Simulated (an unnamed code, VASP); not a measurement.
Zn2SnN2 in VASP and in the unnamed code

```
Zn Sn N
1.0
     4.09711    0.00000    0.00000
     0.00000    4.24860    0.00000
     0.00000    0.00000    5.48798
Zn Sn N
2 1 2
Cartesian
  2.0486 2.1243 0.0000
  0.0000 2.1243 2.7440
  0.0000 0.0000 0.0000
  0.0000 2.1243 4.2900
  0.0000 2.1243 1.1980
```

Alike in both runs: task single point; functional PBE; k mesh 4 × 4 × 4; occupations gaussian, width 0.1 eV; no spin polarisation.

```csv
,VASP,unnamed code
version,VASP 6.6.1,unnamed code
potentials or method,"VASP PAW PBE potentials, release 64 (Zn, Sn_d, N), cutoff 520 eV","scalar-relativistic, plane waves, PAW"
valence electrons in the cell,48,48
```

|  | VASP | unnamed code | unnamed code less VASP |
| --- | --- | --- | --- |
| gap on the k mesh at the Fermi level (eV) | none | none | - |
| pressure (GPa) | 16.0 | 15.4 | -0.56 |
| traceless stress, the component that is largest in VASP (GPa) | 52.38 | 51.26 | -1.122 |
| rms of the force components (eV/Å) | 3.424 | 3.317 | -0.1072 |

Atom by atom the forces differ by 0.107 eV/Å (rms over components). A gap of «none» marks a metal or a gap that the smearing closes.

The k mesh is coarse, so the values compare programs but aren't converged.

Cost of the runs:

- unnamed code: 8.1 s of wall time on 1 thread of an Intel Xeon at 2.5 GHz (Skylake/Cascade Lake), started by `dft run input.yaml --threads 1 --pin off --max-ram 2560MiB --backend cpu --events-out ev --progress --plain --runs-dir out`.

Each run was timed once on a host shared with other jobs, which can slow it. A run may also have computed things that aren't shown. The unnamed code was a development build. These times show the scale of the cost.
